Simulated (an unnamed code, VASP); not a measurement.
**Two plane-wave programs on Ge**

Contents of POSCAR:

```
Ge
1.0
    0.0000000000      2.7797109508      2.7797109508
    2.7797109508      0.0000000000      2.7797109508
    2.7797109508      2.7797109508      0.0000000000
Ge
2
Direct
   -0.1250000000     -0.1250000000     -0.1250000000
    0.1250000000      0.1250000000      0.1250000000
```

The input INCAR.step1:

```
PREC     = Accurate       # precision mode
ENCUT    = 520            # plane-wave cutoff, eV
ISMEAR   = -1             # smearing method
SIGMA    = 0.08           # smearing width, eV
LREAL    = F              # projectors in reciprocal space
LASPH    = T              # aspherical terms in the spheres
NELM     = 60             # most SCF steps
NBANDS   = 21             # bands
GGA      = PE             # functional
ALGO     = Normal         # electronic algorithm
EDIFF    = 1E-4           # SCF threshold, eV
LWAVE    = T              # write WAVECAR
LCHARG   = F              # write CHGCAR
```

File INCAR.step2:

```
PREC     = Accurate       # precision mode
ENCUT    = 520            # plane-wave cutoff, eV
EDIFF    = 1E-6           # SCF threshold, eV
ISMEAR   = -1             # smearing method
SIGMA    = 0.08           # smearing width, eV
LREAL    = F              # projectors in reciprocal space
LASPH    = T              # aspherical terms in the spheres
NELM     = 60             # most SCF steps
ALGO     = Normal         # electronic algorithm
ISIF     = 2              # what is computed and relaxed
LWAVE    = F              # write WAVECAR
LCHARG   = F              # write CHGCAR
METAGGA  = R2SCAN         # meta-GGA
LMIXTAU  = T            
NBANDS   = 21             # bands
ISTART   = 1
```

The input KPOINTS:

```
Automatic mesh
0
Gamma
  12 12 12
```

Input for the unnamed code:

```yaml
crystal:
  lattice:
    - [0.0, 2.7797109508, 2.7797109508]
    - [2.7797109508, 0.0, 2.7797109508]
    - [2.7797109508, 2.7797109508, 0.0]
  atoms:
    - { symbol: Ge, position: [-0.125, -0.125, -0.125] }
    - { symbol: Ge, position: [0.125, 0.125, 0.125] }
kpoints:
  mp_grid: { grid: [12, 12, 12] }
scf:
  occupations: { method: fermi_dirac, width: 0.08 }
hamiltonian:
  xc: r2scan
  pseudopotentials: { kind: paw }
output:
  forces: true
  stress: true
  eigenvalues: true
  populations: true
  write_density: true
  write_potential: true
  elf: true
  volumetric_format: npy
```

Change from the starting cell: volume scaled by 0.94, PAW files.

Alike in both runs: task single point; functional r2SCAN; k mesh 12 × 12 × 12; occupations fermi-dirac, width 0.08 eV; no spin polarisation.

|  | VASP | unnamed code |
| --- | --- | --- |
| version | VASP 6.6.1 | unnamed code |
| potentials or method | VASP PAW PBE potentials, release 64 (Ge_d) | PAW with the unnamed code's default frozen-core files, scalar-relativistic |
| plane-wave cutoff (eV) | 520 | 500 |
| valence electrons in the cell | 28 | 28 |

```tsv
	VASP	unnamed code	unnamed code less VASP
pressure (GPa)	5.2	5.1	-0.13
```

VASP's potentials were made for PBE, not for r2SCAN.

Run times:

- unnamed code: 5.5 s of wall time on 1 thread of an Intel Xeon Platinum 8375C (Ice Lake), started by `dft run input.yaml --threads 1 --pin off --max-ram 2048MiB --backend cpu --events-out ev --progress --plain --runs-dir out`.

Each time is that of a single run on a host shared with other jobs, which can slow it. A run may also have computed things that aren't shown. The unnamed code was a development build. These times show the scale of the cost.
